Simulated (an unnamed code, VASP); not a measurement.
Two plane-wave programs on Hg

The input INCAR:

```
PREC     = Accurate       # precision mode
ENCUT    = 550            # plane-wave cutoff, eV
EDIFF    = 1E-6           # SCF threshold, eV
ISMEAR   = 0              # smearing method
SIGMA    = 0.15           # smearing width, eV
LREAL    = F              # projectors in reciprocal space
LASPH    = T              # aspherical terms in the spheres
NELM     = 120            # most SCF steps
ALGO     = Normal         # electronic algorithm
ISIF     = 2              # what is computed and relaxed
LWAVE    = F              # write WAVECAR
LCHARG   = T              # write CHGCAR
GGA      = PE             # functional
LELF     = T              # ELF
LVHAR    = T            
NBANDS   = 16             # bands
GGA_COMPAT= F
```

Contents of KPOINTS:

```
Automatic mesh
0
Gamma
  21 21 21
```

The input POSCAR:

```
Hg
1.0
    1.7300004553      0.9988162286      2.2340000000
   -1.7300004553      0.9988162286      2.2340000000
    0.0000000000     -1.9976324571      2.2340000000
Hg
1
Direct
    0.0000000000      0.0000000000      0.0000000000
```

Input for the unnamed code:

```yaml
crystal:
  lattice:
    - [1.7300004553, 0.9988162286, 2.234]
    - [-1.7300004553, 0.9988162286, 2.234]
    - [0.0, -1.9976324571, 2.234]
  atoms:
    - { symbol: Hg, position: [0.0, 0.0, 0.0] }
basis:
  ecutwfc: 420
kpoints:
  mp_grid: { grid: [21, 21, 21] }
hamiltonian:
  xc: pbe
scf:
  occupations: { method: gaussian, width: 0.15 }
output:
  forces: true
  stress: true
  eigenvalues: true
```

Alike in both runs: task single point; functional PBE; k mesh 21 × 21 × 21; occupations gaussian, width 0.15 eV; no spin polarisation.

|  | VASP | unnamed code |
| --- | --- | --- |
| version | VASP 6.6.1 | unnamed code |
| potentials or method | VASP PAW PBE potentials, release 64 (Hg_sv_GW) | scalar-relativistic, plane waves, PAW |
| plane-wave cutoff (eV) | 550 | 420 |
| valence electrons in the cell | 20 | 20 |

```tsv
	VASP	unnamed code	unnamed code less VASP
gap on the k mesh at the Fermi level (eV)	none	none	-
pressure (GPa)	5.9	6.1	+0.24
traceless stress, the component that is largest in VASP (GPa)	0.53	0.51	-0.021
```

A gap of «none» marks a metal or a gap that the smearing closes.

Spin-orbit coupling is off throughout.

How long it took:

- unnamed code: 14 s of wall time on 1 thread (processor not recorded), started by `dft run input.yaml --threads 1 --pin off --max-ram 1228MiB --backend cpu --events-out ev --progress --plain --runs-dir out`.

Each time is that of a single run on a host shared with other jobs, which can slow it. A time includes anything else that the run computed. The unnamed code was a development build.
